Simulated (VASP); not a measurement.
The system is SrCl2.

```xyz
3
Lattice="0.0000 3.4884 3.4884 3.4884 0.0000 3.4884 3.4884 3.4884 0.0000" Properties=species:S:1:pos:R:3 pbc="T T T"
Sr    0.0000    0.0000    0.0000
Cl    1.7442    1.7442    1.7442
Cl    5.2325    5.2325    5.2325
```

```yaml
Program: VASP 6.6.1
Task: relaxation of cell and atoms
Functional: RPBE
Potentials_or_basis: VASP PAW PBE potentials, release 64 (Sr_sv, Cl)
Cutoff: 500 eV
k_mesh: 4 × 4 × 4
Occupations: gaussian, width 0.01 eV
Spin: no spin polarisation
```

At the start: pressure 3.0 GPa; volume 28.30 Å³/atom.

Problem. Where does the relaxation end?

Solution. Over 3 steps the energy falls by 22.7 meV/atom and the volume is 30.89 Å³/atom (+9.2 %); space group Fm-3m (No. 225, to 0.1 Å) before and after.

The path:
| step | energy change (eV) | largest force (eV/Å) | pressure (GPa) | volume (Å³) |
| --- | --- | --- | --- | --- |
| 1 | 0.0000 | 0.0000 | 3.05 | 84.90 |
| 2 | -0.0672 | 0.0000 | 0.31 | 91.68 |
| 3 | -0.0681 | 0.0000 | -0.02 | 92.68 |

Final structure:
```yaml
crystal:
  lattice:
    - [0.00000, 3.59190, 3.59190]
    - [3.59190, 0.00000, 3.59190]
    - [3.59190, 3.59190, 0.00000]
  atoms:
    - { symbol: Sr, position: [0.00000, 0.00000, 0.00000] }
    - { symbol: Cl, position: [0.25000, 0.25000, 0.25000] }
    - { symbol: Cl, position: [0.75000, 0.75000, 0.75000] }
```

Caveat: the PAW data sets were made with another functional, which shifts forces and pressure a little.

Timing: the RPBE cell relaxation behind this (3 atoms in its input) took 37 s of wall time on one MPI rank of Intel Xeon 8481C. The command was `mpirun -np 1 vasp_std > vasp.out`. The host was shared with other jobs.
